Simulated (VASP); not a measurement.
A run of VASP 6.6.1:

File POSCAR:

```
Al13Ga3N16
1.0
    9.3742520000      0.0000000000      0.0000000000
    0.0000000000     10.8272240000      0.0000000000
    0.0000000000      0.0000000000     10.0563200000
Al Ga N
39 9 48
Direct
    0.1678330000      0.0836280000      0.2478390000
    0.1666450000      0.0836320000      0.7501170000
    0.0001880000      0.3332060000      0.2465970000
    0.0001690000      0.3336980000      0.7509760000
    0.4995540000      0.0841600000      0.2498620000
    0.3339240000      0.3328700000      0.2485600000
    0.3330660000      0.3335410000      0.7485650000
    0.1662610000      0.5821480000      0.7486120000
    0.0002510000      0.8331150000      0.7499990000
    0.8330700000      0.0838020000      0.7510240000
    0.6656040000      0.3342830000      0.2476570000
    0.6666330000      0.3340650000      0.7499020000
    0.5004500000      0.5828090000      0.2486680000
    0.5005920000      0.5819900000      0.7487220000
    0.3334080000      0.8330850000      0.2499500000
    0.8322340000      0.5826550000      0.2478020000
    0.8330940000      0.5837480000      0.7498800000
    0.6660710000      0.8314280000      0.2491090000
    0.6667170000      0.8314700000      0.7492150000
    0.0004050000      0.1665680000      0.9977160000
    0.3335230000      0.1669060000      0.4976760000
    0.3325490000      0.1675640000      0.9998610000
    0.1679020000      0.4163350000      0.4999000000
    0.1670380000      0.4162420000      0.9975790000
    0.0001870000      0.6660150000      0.5009870000
    0.0002380000      0.6661380000      0.9966570000
    0.6649570000      0.1676460000      0.4992720000
    0.6669800000      0.1679630000      0.9990850000
    0.4990210000      0.4165300000      0.4986720000
    0.4995870000      0.4164880000      0.9984650000
    0.3340740000      0.6659700000      0.4988520000
    0.3333270000      0.6649800000      0.9987940000
    0.1680840000      0.9164140000      0.4991120000
    0.1661040000      0.9169180000      0.9990850000
    0.8333190000      0.4167820000      0.9986460000
    0.6656330000      0.6658560000      0.4987890000
    0.6665720000      0.6652880000      0.9988090000
    0.4994590000      0.9164150000      0.4965660000
    0.8334410000      0.9161010000      0.9967800000
    0.5001100000      0.0839680000      0.7485430000
    0.1670770000      0.5819750000      0.2495750000
    0.0001000000      0.8327430000      0.2487200000
    0.8324970000      0.0838400000      0.2477190000
    0.3329630000      0.8321730000      0.7487170000
    0.0016660000      0.1666930000      0.5007200000
    0.8329820000      0.4171990000      0.4993670000
    0.5004000000      0.9162160000      0.0018370000
    0.8322590000      0.9154250000      0.5018100000
    0.0036820000      0.1677000000      0.1868190000
    0.9998890000      0.1670640000      0.6952530000
    0.3338760000      0.1668640000      0.1893500000
    0.3292570000      0.1685170000      0.6868760000
    0.1677050000      0.4125810000      0.1864610000
    0.1660090000      0.4158590000      0.6895900000
    0.9969790000      0.6638120000      0.1851540000
    0.9997730000      0.6665840000      0.6906860000
    0.6622180000      0.1692850000      0.1874740000
    0.6707970000      0.1693770000      0.6880480000
    0.4991540000      0.4171300000      0.1883730000
    0.5001490000      0.4158160000      0.6888140000
    0.3369700000      0.6681150000      0.1881320000
    0.3335350000      0.6617540000      0.6877360000
    0.1704290000      0.9182170000      0.1878020000
    0.1630710000      0.9188380000      0.6880120000
    0.8329110000      0.4162250000      0.1888190000
    0.8337200000      0.4170940000      0.6940730000
    0.6661030000      0.6657120000      0.1883830000
    0.6666630000      0.6655310000      0.6886450000
    0.5002620000      0.9169250000      0.1959230000
    0.5036840000      0.9146230000      0.6855970000
    0.8291740000      0.9144730000      0.1855950000
    0.8329430000      0.9166240000      0.6959700000
    0.1704600000      0.0809710000      0.4368600000
    0.1674820000      0.0831500000      0.9394240000
    0.0037930000      0.3353140000      0.4356560000
    0.9999090000      0.3334290000      0.9400300000
    0.4999200000      0.0835390000      0.4396620000
    0.4997090000      0.0866370000      0.9421950000
    0.3331840000      0.3333610000      0.4386330000
    0.3334830000      0.3331530000      0.9382580000
    0.1666700000      0.5828620000      0.4442040000
    0.1669230000      0.5825570000      0.9384000000
    0.0035270000      0.8314120000      0.4426410000
    0.0007520000      0.8331620000      0.9392550000
    0.8299140000      0.0848640000      0.4410620000
    0.8327320000      0.0835750000      0.9403920000
    0.6627330000      0.3322500000      0.4370100000
    0.6665040000      0.3339370000      0.9393650000
    0.4998590000      0.5824250000      0.4386650000
    0.5000100000      0.5827400000      0.9385300000
    0.3329240000      0.8320740000      0.4396170000
    0.3300080000      0.8310730000      0.9421670000
    0.8333890000      0.5874740000      0.4373670000
    0.8331300000      0.5830030000      0.9390830000
    0.6632000000      0.8305980000      0.4377800000
    0.6691380000      0.8304680000      0.9378120000
```

The input INCAR.step1:

```
PREC = Accurate
ENCUT = 520
EDIFF = 1E-5
ISMEAR = -1
SIGMA = 0.05
LREAL = Auto
LASPH = T
NELM = 80
ALGO = Normal
ISIF = 2
LWAVE = T
LCHARG = F
GGA = PE
NBANDS = 291
LUSENCCL = F
```

File INCAR.step2:

```
PREC = Accurate
ENCUT = 520
EDIFF = 1E-6
ISMEAR = -1
SIGMA = 0.05
LREAL = Auto
LASPH = T
NELM = 80
ALGO = Normal
ISIF = 2
LWAVE = F
LCHARG = F
GGA = PE
LHFCALC = T
HFSCREEN = 0.2079
PRECFOCK = Fast
ISTART = 1
NBANDS = 291
LUSENCCL = F
```

The input KPOINTS:

```
Automatic mesh
0
Gamma
  1 1 1
```

Potentials or basis: VASP PAW PBE potentials, release 64 (Al, Ga_d, N).

Run with:

```console
$ cat potpaw_PBE.64/Al/POTCAR potpaw_PBE.64/Ga_d/POTCAR potpaw_PBE.64/N/POTCAR > POTCAR
$ cp INCAR.step1 INCAR
$ mpirun -np 1 vasp_gam > vasp.out
$ cp INCAR.step2 INCAR
$ mpirun -np 1 vasp_gam > vasp.out
```

Hardware: 1 × NVIDIA H100 80GB with 1 thread of AMD EPYC 7R13 Processor (Zen 3) (shared host).

Question: How long does it take, and how much memory?

Answer: Run time: 12 min on 1 × NVIDIA H100 80GB with 1 thread of AMD EPYC 7R13 Processor (Zen 3), with other jobs on the host, peak memory 1.7 GiB. Counts: k points 1.
